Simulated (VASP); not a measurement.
Be2ZnSe3, 12 atoms in the cell. Symmetry: P6_3mc, No. 186, hexagonal system. The conventional cell has a = 3.779 Å, b = 3.779 Å, c = 18.792 Å, α = 90.00°, β = 90.00°, γ = 120.00°. Within 3.0 Å of Be (site symmetry 3m) lie 4 Se at 2.23 to 2.30 Å. Be (site symmetry 3m) has 4 Se at 2.25 to 2.30 Å within 3.0 Å. Within 3.2 Å of Zn (site symmetry 3m) lie 4 Se at 2.41 to 2.46 Å. Within 3.0 Å of Se (site symmetry 3m) lie 1 Be at 2.23 Å and 3 Zn at 2.41 Å. Within 3.0 Å of Se (site symmetry 3m) lie 4 Be at 2.25 to 2.30 Å. Within 3.0 Å of Se (site symmetry 3m) lie 3 Be at 2.30 Å and 1 Zn at 2.46 Å. 

* Program: VASP 6.6.1
* Task: single point
* Functional: PBE
* Potentials or basis: VASP PAW PBE potentials, release 64 (Be, Zn, Se)
* Cutoff: 520 eV
* k mesh: 6 × 6 × 1
* Occupations: gaussian, width 0.1 eV
* Spin: no spin polarisation
* Dipole correction: no
* Further INCAR settings: ALGO = Normal; EDIFF = 1e-06; NBANDS = 46

Potentials or basis: VASP PAW PBE potentials, release 64 (Be, Zn, Se).

Launch:

```bash
$ cat potpaw_PBE.64/Be/POTCAR potpaw_PBE.64/Zn/POTCAR potpaw_PBE.64/Se/POTCAR > POTCAR
$ mpirun -np 1 vasp_std > vasp.out
```

Hardware: 1 thread of Intel(R) Xeon(R) Platinum 8488C (Sapphire Rapids) (shared host).

Task: Estimate the wall time of this run.

Result: Wall time 71 s on 1 thread of Intel(R) Xeon(R) Platinum 8488C (Sapphire Rapids), on a shared host, peak memory 0.34 GiB. Counts: scf iterations 15, k points 7.
